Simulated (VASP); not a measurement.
# Ga2SnO2: single point with PBE

Crystal: Ga2SnO2.

```xyz
5
Lattice="-1.7858 1.7858 6.5593 1.7858 -1.7858 6.5593 1.7858 1.7858 -6.5593" Properties=species:S:1:pos:R:3 pbc="T T T"
Ga    0.0000    0.0000    4.2275
Ga    0.0000    0.0000    8.8910
Sn    0.0000    0.0000    0.0000
O     0.0000    1.7858    3.2796
O     1.7858    0.0000    3.2796
```

| Item | Value |
| --- | --- |
| Program | VASP 6.6.1 |
| Task | single point |
| Functional | PBE |
| Potentials or basis | VASP PAW PBE potentials, release 64 (Ga_d, Sn_d, O) |
| Cutoff | 520 eV |
| k mesh | 12 × 12 × 12 |
| Occupations | gaussian, width 0.1 eV |
| Spin | no spin polarisation |
| Dipole correction | no |
| Further INCAR settings | ALGO = Fast; EDIFF = 1e-07; NBANDS = 34 |

```
Pressure               : 0.4 GPa
Largest force          : 0.085 eV/Å
Band gap on the k mesh : zero (bands 26 and 27 overlap by 2.77 eV)
```

Forces on the atoms (eV/Å):
```
Ga   0.000  0.000  0.085
Ga   0.000  0.000 -0.085
Sn   0.000  0.000  0.000
O    0.000  0.000  0.000
O    0.000  0.000  0.000
```

Stress tensor (GPa, compression positive):
```
0.47 0.00 0.00
0.00 0.47 0.00
0.00 0.00 0.21
```

Levels at points of the mesh, in eV from the Fermi level:
| k point | band 23 | band 24 | band 25 | band 26 | band 27 | band 28 | band 29 | band 30 |
| --- | --- | --- | --- | --- | --- | --- | --- | --- |
| (0.00, 0.00, 0.00) | -2.32 | -2.32 | -1.00 | -0.62 | 2.71 | 3.00 | 3.00 | 5.08 |
| (0.50, 0.00, 0.00) | -4.30 | -4.23 | -3.09 | -0.09 | 0.19 | 2.95 | 4.87 | 5.94 |
| (0.50, 0.50, 0.00) | -1.48 | -1.44 | -1.44 | -0.92 | -0.86 | -0.11 | 1.60 | 3.38 |
| (0.50, 0.50, 0.50) | -2.70 | -2.32 | -2.32 | 1.83 | 3.34 | 3.34 | 3.37 | 4.71 |

It took 77 min on 1 thread of AMD EPYC 9755 128-Core Processor (shared host), peak memory 0.65 GiB.

Caveat: spin-orbit coupling is left out, which moves the levels of the heavy elements.
